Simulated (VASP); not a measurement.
# Si (Ibca) in VASP: notebook

Runs on Si. Level: LDA. Tasks: single point.

Everything below comes from runs of VASP 6.6.1. Logs are shortened: lines on timing, memory, paths and dates and some standing lists are left out, and cuts for length are marked.

**1. The cell of the first run**

Symmetry: Ibca, No. 73, orthorhombic system. Conventional cell: a = 6.370 Å, b = 6.370 Å, c = 6.469 Å, α = 90.00°, β = 90.00°, γ = 90.00°. Si (site symmetry 1) has 4 Si at 2.27 to 2.31 Å within 3.0 Å.

**2. Single point, LDA (strain -0.030 along x and y, -0.015 along z)**

The input, INCAR:

```
SYSTEM = Si
ALGO = Fast ; EDIFF = 1E-6
ENCUT = 520 ; GGA = CA
ISIF = 2 ; ISMEAR = 0
LASPH = .TRUE. ; LCHARG = .TRUE.
LELF = .TRUE. ; LREAL = .FALSE.
LVHAR = .TRUE. ; LWAVE = .FALSE.
NBANDS = 26 ; NELM = 60
PREC = Accurate ; SIGMA = 0.15
```

The input, KPOINTS:

```
k-points
0
G
  8 8 8
  0 0 0
```

The input, POSCAR:

```
Si
1.0
   -3.1851837070      3.1851837070      3.2344391252
    3.1851837070     -3.1851837070      3.2344391252
    3.1851837070      3.1851837070     -3.2344391252
Si
8
Direct
    0.2044837085      0.2044837085      0.2044837085
    0.5000000000      0.0000000000      0.2955162915
    0.2955162915      0.5000000000      0.0000000000
    0.0000000000      0.2955162915      0.5000000000
    0.7955162915      0.7955162915      0.7955162915
    0.5000000000      0.0000000000      0.7044837085
    0.7044837085      0.5000000000      0.0000000000
    0.0000000000      0.7044837085      0.5000000000
```

Potentials or basis: VASP PAW LDA potentials, release 64 (Si).

Command:

```console
> cat potpaw_LDA.64/Si/POTCAR > POTCAR
> mpirun -np 1 vasp_std > vasp.out
```

OUTCAR:

```text
SYSTEM = Si
   EDIFF = 1E-6
   ENCUT = 520
   GGA = CA
   ISIF = 2
   ISMEAR = 0
   LASPH = .TRUE.
   LREAL = .FALSE.
   NELM = 60
   PREC = Accurate

 ion  position               nearest neighbor table
   1  0.204  0.204  0.204-   5 2.27   2 2.29   4 2.30   3 2.31
   2  0.500  0.000  0.296-   6 2.27   1 2.29   3 2.30   4 2.31
   3  0.296  0.500  0.000-   7 2.27   4 2.29   2 2.30   1 2.31
   4  0.000  0.296  0.500-   8 2.27   3 2.29   1 2.30   2 2.31
   5  0.796  0.796  0.796-   1 2.27   6 2.29   8 2.30   7 2.31
   6  0.500  0.000  0.704-   2 2.27   5 2.29   7 2.30   8 2.31
   7  0.704  0.500  0.000-   3 2.27   8 2.29   6 2.30   5 2.31
   8  0.000  0.704  0.500-   4 2.27   7 2.29   5 2.30   6 2.31

  LATTYP: Found a body centered tetragonal cell.
 ALAT       =     6.3703674140
 C/A-ratio  =     1.0154639175

  Lattice vectors:

 A1 = (  -3.1851837070,   3.1851837070,   3.2344391252)
 A2 = (   3.1851837070,  -3.1851837070,   3.2344391252)
 A3 = (   3.1851837070,   3.1851837070,  -3.2344391252)

Analysis of symmetry for initial positions (statically):
=====================================================================
 Subroutine PRICEL returns:
 Original cell was already a primitive cell.

 Routine SETGRP: Setting up the symmetry group for a
 body centered tetragonal supercell.

 Subroutine GETGRP returns: Found  8 space group operations
 (whereof  2 operations were pure point group operations)
 out of a pool of 16 trial point group operations.

The static configuration has the point symmetry S_2 .
 The point group associated with its full space group is D_2h.

Analysis of symmetry for dynamics (positions and initial velocities):
=====================================================================
 Subroutine PRICEL returns:
 Original cell was already a primitive cell.

 Routine SETGRP: Setting up the symmetry group for a
 body centered tetragonal supercell.

 Subroutine GETGRP returns: Found  8 space group operations
 (whereof  2 operations were pure point group operations)
 out of a pool of 16 trial point group operations.

The dynamic configuration has the point symmetry S_2 .
 The point group associated with its full space group is D_2h.

 Subroutine INISYM returns: Found  8 space group operations
 (whereof  2 operations are pure point group operations),
 and found     1 'primitive' translations

----------------------------------------------------------------------------------------

                                     Primitive cell

  volume of cell :     131.2587

  direct lattice vectors                    reciprocal lattice vectors
    -3.185183707  3.185183707  3.234439125     0.000000000  0.156976817  0.154586307
     3.185183707 -3.185183707  3.234439125     0.156976817  0.000000000  0.154586307
     3.185183707  3.185183707 -3.234439125     0.156976817  0.156976817  0.000000000

  length of vectors
     5.545483473  5.545483473  5.545483473     0.220314882  0.220314882  0.221998744

  position of ions in fractional coordinates (direct lattice)
     0.204483708  0.204483708  0.204483708
     0.500000000  1.000000000  0.295516292
     0.295516292  0.500000000  0.000000000
     0.000000000  0.295516292  0.500000000
     0.795516292  0.795516292  0.795516292
     0.500000000  0.000000000  0.704483708
     0.704483708  0.500000000  0.000000000
     1.000000000  0.704483708  0.500000000

  ion indices of the primitive-cell ions
   primitive index   ion index
                 1           1
                 2           2
                 3           3
                 4           4
                 5           5
                 6           6
                 7           7
                 8           8

----------------------------------------------------------------------------------------

 KPOINTS: k-points

Automatic generation of k-mesh.
 Grid dimensions read from file:
 generate k-points for:    8    8    8

 Generating k-lattice:

  Cartesian coordinates                     Fractional coordinates (reciprocal lattice)
     0.000000000  0.019622102  0.019323288     0.125000000 -0.000000000  0.000000000
     0.019622102  0.000000000  0.019323288    -0.000000000  0.125000000  0.000000000
     0.019622102  0.019622102  0.000000000     0.000000000  0.000000000  0.125000000

  Length of vectors
     0.027539360  0.027539360  0.027749843

  Shift w.r.t. Gamma in fractional coordinates (k-lattice)
     0.000000000  0.000000000  0.000000000

 Subroutine IBZKPT returns following result:
 ===========================================

 Found     95 irreducible k-points:

 Following reciprocal coordinates:
            Coordinates               Weight
  0.000000  0.000000  0.000000      1.000000
  0.125000  0.000000 -0.000000      4.000000
  0.000000  0.125000 -0.000000      4.000000
  0.250000  0.000000 -0.000000      4.000000
  0.000000  0.250000 -0.000000      4.000000
  0.375000  0.000000 -0.000000      4.000000
[... 16 lines left out ...]
  0.375000  0.250000 -0.000000      8.000000
 -0.000000 -0.375000 -0.250000      8.000000
 [... further k-points ...]
   k-points           NKPTS =     95   k-points in BZ     NKDIM =     95   number of bands    NBANDS=     26
   number of dos      NEDOS =    301   number of ions     NIONS =      8
   total plane-waves  NPLWV =  74088
   dimension x,y,z NGX =    42 NGY =   42 NGZ =   42
   dimension x,y,z NGXF=    84 NGYF=   84 NGZF=   84
   ions per type =               8
   NGX,Y,Z   is equivalent  to a cutoff of  12.59, 12.59, 12.59 a.u.
   NGXF,Y,Z  is equivalent  to a cutoff of  25.18, 25.18, 25.18 a.u.
 SYSTEM =  Si
   PREC   = accura    normal or accurate (medium, high low for compatibility)
   ISTART =      0    job   : 0-new  1-cont  2-samecut
   ICHARG =      2    charge: 1-file 2-atom 10-const
   ISPIN  =      1    spin polarized calculation?
   LNONCOLLINEAR =      F non collinear calculations
   LSORBIT =      F    spin-orbit coupling
   LASPH  =      T    aspherical Exc in radial PAW
   ENCUT  =  520.0 eV  38.22 Ry    6.18 a.u.  10.31 10.31 10.31*2*pi/ulx,y,z
   NELM   =     60;   NELMIN=  2; NELMDL= -5     # of ELM steps
   EDIFF  = 0.1E-05   stopping-criterion for ELM
   LREAL  =      F    real-space projection
   EDIFFG = 0.1E-04   stopping-criterion for IOM
   NSW    =      0    number of steps for IOM
   IBRION =     -1    ionic relax: 0-MD 1-quasi-New 2-CG
   NFREE  =      0    steps in history (QN), initial steepest desc. (CG)
   ISIF   =      2    stress and relaxation
   ISYM   =      2    0-nonsym 1-usesym 2-fastsym
   POTIM  = 0.5000    time-step for ionic-motion
   TEBEG  =    0.0;   TEEND  =   0.0 temperature during run
   PSTRESS=    0.0 pullay stress
   NELECT =      32.0000    total number of electrons
   NUPDOWN=      -1.0000    fix difference up-down
   EMIN   =  10.00;   EMAX   =-10.00  energy-range for DOS
   EFERMI =   0.00;   METHOD = LEGACY
   ISMEAR =     0;   SIGMA  =   0.15  broadening in eV -4-tet -1-fermi 0-gaus
   EFERMI_NEDOS =   21; number of points for ismear=-14 and -15
   IALGO  =     68    algorithm
   IMIX   =      4    mixing-type and parameters
     AMIX     =   0.40;   BMIX     =  1.00
     AMIX_MAG =   1.60;   BMIX_MAG =  1.00
  volume/ion in A,a.u.               =      16.41       110.72
  Fermi-wavevector in a.u.,A,eV,Ry     =   1.022701  1.932625 14.230580  1.045918
  Thomas-Fermi vector in A             =   2.156395
   LORBIT       =      0    0 simple, 1 ext, 2 COOP (PROOUT), +10 PAW based schemes
   GGA     = CA    functional components
   LHFCALC =     F    Hartree Fock is set to
   AEXX    =    0.0000 exact exchange contribution
   IVDW    =     0    specifies the selected vdW correction
   LEPSILON=     F    determine dielectric tensor
   LRPA    =     F    only Hartree local field effects (RPA)
 non-spin polarized calculation
 RMM-DIIS sequential band-by-band and
 Gauss-broadening in eV      SIGMA  =   0.15
  energy-cutoff  :      520.00
  volume of cell :      131.26
 maximum number of plane-waves:      3564
 NGX is ok and might be reduce to    42

 number of electron      31.9999998 magnetization

 Free energy of the ion-electron system (eV)
  ---------------------------------------------------
  ext. energy  EPLUGINS =         0.00000000
  ---------------------------------------------------
  free energy    TOTEN  =       -46.40735843 eV

  energy without entropy =      -46.39519693  energy(sigma->0) =      -46.40127768

 E-fermi :   8.2427     XC(G=0): -10.5240

 val. band max:        8.1648841528   @ k =  -0.3750   0.3750  -0.3750
 cond. band min:       8.2538600076   @ k =  -0.1250   0.5000   0.5000
 fundamental gap:      0.0889758548
 Fermi energy:         8.2426945220

 k-point     1 :       0.0000    0.0000    0.0000
  band No.  band energies     occupation
      1      -5.1999      2.00000
      2      -0.2538      2.00000
      3      -0.0118      2.00000
      4       0.0215      2.00000
      5       0.1362      2.00000
      6       1.4736      2.00000
[... 18 lines left out ...]
     25      14.1019      0.00000
     26      14.1330      0.00000

 k-point     2 :       0.1250    0.0000   -0.0000
  band No.  band energies     occupation
      1      -5.0962      2.00000
      2      -0.7177      2.00000
      3      -0.3901      2.00000
      4      -0.1524      2.00000
      5       0.2544      2.00000
      6       1.3041      2.00000
[... 18 lines left out ...]
     25      13.9687      0.00000
     26      13.9739      0.00000

 k-point     3 :       0.0000    0.1250   -0.0000
  band No.  band energies     occupation
      1      -5.0962      2.00000
      2      -0.7114      2.00000
      3      -0.3438      2.00000
      4      -0.2338      2.00000
      5       0.2767      2.00000
      6       1.3469      2.00000
[... 18 lines left out ...]
     25      13.8376      0.00000
     26      14.1236      0.00000

 k-point     4 :       0.2500    0.0000   -0.0000
  band No.  band energies     occupation
      1      -4.7864      2.00000
      2      -1.6855      2.00000
      3      -0.7747      2.00000
      4      -0.5816      2.00000
      5       0.4370      2.00000
      6       0.9814      2.00000
[... 18 lines left out ...]
     25      13.5089      0.00000
     26      13.6203      0.00000

 k-point     5 :       0.0000    0.2500   -0.0000
  band No.  band energies     occupation
      1      -4.7864      2.00000
      2      -1.6859      2.00000
      3      -0.7269      2.00000
      4      -0.6269      2.00000
      5       0.4075      2.00000
      6       1.0022      2.00000
[... 18 lines left out ...]
     25      13.4984      0.00000
     26      13.5592      0.00000

 k-point     6 :       0.3750    0.0000   -0.0000
  band No.  band energies     occupation
      1      -4.2747      2.00000
      2      -2.6916      2.00000
      3      -0.9846      2.00000
      4      -0.8883      2.00000
      5       0.4969      2.00000
      6       0.7150      2.00000
[... 427 lines left out ...]
 k-point    21 :      -0.1250    0.1250    0.0000
  band No.  band energies     occupation
      1      -5.0944      2.00000
      2      -0.6590      2.00000
      3      -0.3837      2.00000
      4      -0.2856      2.00000
      5       0.2892      2.00000
      6       1.3359      2.00000
[... 18 lines left out ...]
     25      13.9093      0.00000
     26      14.0206      0.00000

 k-point    22 :       0.2500    0.2500   -0.0000
  band No.  band energies     occupation
      1      -3.9788      2.00000
      2      -2.4102      2.00000
      3      -2.3780      2.00000
      4      -0.9580      2.00000
      5       0.9798      2.00000
      6       1.2725      2.00000
[... 18 lines left out ...]
     25      13.0566      0.00000
     26      13.4153      0.00000

 k-point    23 :       0.3750    0.2500   -0.0000
  band No.  band energies     occupation
      1      -3.2879      2.00000
      2      -3.2561      2.00000
      3      -2.4799      2.00000
      4      -1.0472      2.00000
      5       1.0945      2.00000
      6       1.4247      2.00000
[... 18 lines left out ...]
     25      12.8141      0.00000
     26      13.0188      0.00000

 k-point    24 :      -0.0000   -0.3750   -0.2500
  band No.  band energies     occupation
      1      -3.2874      2.00000
      2      -3.2574      2.00000
      3      -2.4780      2.00000
      4      -1.0466      2.00000
      5       1.0867      2.00000
      6       1.4011      2.00000
[... 18 lines left out ...]
     25      12.9038      0.00000
     26      13.0239      0.00000

 [... further k-points ...]

------------------------ aborting loop because EDIFF is reached ----------------------------------------

  FORCE on cell =-STRESS in cart. coord.  units (eV):
  Direction    XX          YY          ZZ          XY          YZ          ZX
  --------------------------------------------------------------------------------------
  -------------------------------------------------------------------------------------
  Total        8.4712740      8.4731779      6.2968394      0.0000000      0.0000000      0.0000000
  in kB      103.4025781    103.4258180     76.8608634      0.0000000      0.0000000      0.0000000
  external PRESSURE =      94.5630865 kB  Pullay stress =       0.0000000 kB

 VOLUME and BASIS-vectors are now :
 -----------------------------------------------------------------------------
  energy-cutoff  :      520.00
  volume of cell :      131.26
      direct lattice vectors                 reciprocal lattice vectors
    -3.185183707  3.185183707  3.234439125     0.000000000  0.156976817  0.154586307
     3.185183707 -3.185183707  3.234439125     0.156976817  0.000000000  0.154586307
     3.185183707  3.185183707 -3.234439125     0.156976817  0.156976817  0.000000000

 POSITION                                       TOTAL-FORCE (eV/Angst)
 -----------------------------------------------------------------------------------
      0.65132      0.65132      0.66139         0.267815      0.106730      0.295856
     -0.65132      2.53387      0.66139        -0.267815     -0.106730      0.295856
      0.65132     -0.65132      2.57305         0.267815     -0.106730     -0.295856
      2.53387      0.65132     -0.66139        -0.267815      0.106730     -0.295856
      2.53387      2.53387      2.57305        -0.267815     -0.106730     -0.295856
      0.65132      3.83650     -0.66139         0.267815      0.106730     -0.295856
     -0.65132      0.65132      3.89583        -0.267815      0.106730      0.295856
      3.83650     -0.65132      0.66139         0.267815     -0.106730      0.295856
 -----------------------------------------------------------------------------------
    total drift:                               -0.000000     -0.000000     -0.000000

  FREE ENERGIE OF THE ION-ELECTRON SYSTEM (eV)
  ---------------------------------------------------
  free  energy   TOTEN  =       -46.4073584350 eV

  energy  without entropy=      -46.3951969262  energy(sigma->0) =      -46.40127768
```

Run time: 4.2 min. Hardware: 1 thread of Oxide Virtual Turin-like, shared host; peak memory 0.31 GiB.

What came out:

```
Free energy            : -46.4074 eV
Pressure               : 9.5 GPa
Largest force          : 0.413 eV/Å
Band gap on the k mesh : zero (bands 16 and 17 overlap by 0.31 eV)
```

Forces on the atoms (eV/Å):
```
Si   0.268  0.107  0.296
Si  -0.268 -0.107  0.296
Si   0.268 -0.107 -0.296
Si  -0.268  0.107 -0.296
Si  -0.268 -0.107 -0.296
Si   0.268  0.107 -0.296
Si  -0.268  0.107  0.296
Si   0.268 -0.107  0.296
```

Stress tensor (GPa, compression positive):
```
10.34  0.00  0.00
 0.00 10.34  0.00
 0.00  0.00  7.69
```

Caveat: the cell differs from its parent crystal (strain -0.030 along x and y, -0.015 along z); the cell stands under pressure; semilocal functionals underestimate gaps, and a narrow one can read as zero.

(Part 1 of 2 ends here.)

The gap in the log of VASP goes by the Fermi energy; the results here count the filled bands.